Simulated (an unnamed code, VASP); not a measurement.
One calculation of C, two programs

The input INCAR:

```
SYSTEM = C
PREC = Accurate ; ENCUT = 600
EDIFF = 1E-7 ; ISMEAR = 0
SIGMA = 0.1 ; LREAL = .FALSE.
LASPH = .TRUE. ; NELM = 120
ALGO = Normal ; ISIF = 3
LWAVE = .FALSE. ; LCHARG = .FALSE.
GGA = PE ; IBRION = 2
NSW = 90 ; EDIFFG = -0.04
GGA_COMPAT = .FALSE. ; NELMIN = 4
```

Contents of KPOINTS:

```
Automatic mesh
0
G
  8 8 8
  0 0 0
```

The input POSCAR:

```
C
1.0
   -1.5200000000      1.5200000000      1.5200000000
    1.5200000000     -1.5200000000      1.5200000000
    1.5200000000      1.5200000000     -1.5200000000
C
3
Direct
    0.5000000000      0.0000000000      0.5000000000
    0.5000000000      0.5000000000      0.0000000000
    0.0000000000      0.5000000000      0.5000000000
```

Input for the unnamed code:

```yaml
crystal:
  lattice:
    - [-1.52, 1.52, 1.52]
    - [1.52, -1.52, 1.52]
    - [1.52, 1.52, -1.52]
  atoms:
    - { symbol: C, position: [0.5, 0.0, 0.5] }
    - { symbol: C, position: [0.5, 0.5, 0.0] }
    - { symbol: C, position: [0.0, 0.5, 0.5] }
basis:
  ecutwfc: 420
kpoints:
  mp_grid: { grid: [8, 8, 8] }
hamiltonian:
  xc: pbe
scf:
  occupations: { method: gaussian, width: 0.1 }
  lower_state_search: "off"
output:
  forces: true
  stress: true
  eigenvalues: true
relax:
  adjacent_minimum: "off"
  f_tol: 0.04
  max_steps: 70
  cell: { stress_tol: 0.4 }
```

Alike in both runs: task relaxation of cell and atoms; functional PBE; k mesh 8 × 8 × 8; occupations gaussian, width 0.1 eV; no spin polarisation.

|  | VASP | unnamed code |
| --- | --- | --- |
| version | VASP 6.6.1 | unnamed code |
| potentials or method | VASP PAW PBE potentials, release 64 (C), cutoff 600 eV | scalar-relativistic, plane waves, PAW |
| valence electrons in the cell | 12 | 12 |

```csv
,VASP,unnamed code,unnamed code less VASP
"gap on the k mesh at the Fermi level, each at its own relaxed structure (eV)",none,none,-
relaxed volume (Å³/atom),6.10,6.10,-0.008
relaxed cell length with the largest relative difference (Å),2.876,2.875,-0.0013
```

A gap of «none» marks a metal or a gap that the smearing closes.

The k mesh is coarse, so the values compare programs but aren't converged. Noted on VASP's run: the volume moved by over 15 %.

How long it took:

|  | unnamed code | VASP |
| --- | --- | --- |
| wall time | 2.9 s | not given |
| run on | 1 thread | 1 core |
| processor | Intel Xeon 6975P-C (Granite Rapids) | Intel Xeon 8259CL |
| launch command | `dft run input.yaml --threads 1 --pin off --max-ram 2048MiB --backend cpu --events-out ev --progress --plain --runs-dir out` | `mpirun -np 1 vasp_std > vasp.out` |

Each run was timed once on a shared host, so it is rough. The unnamed code's time covers its whole relaxation, of 9 steps. The unnamed code was a development build.
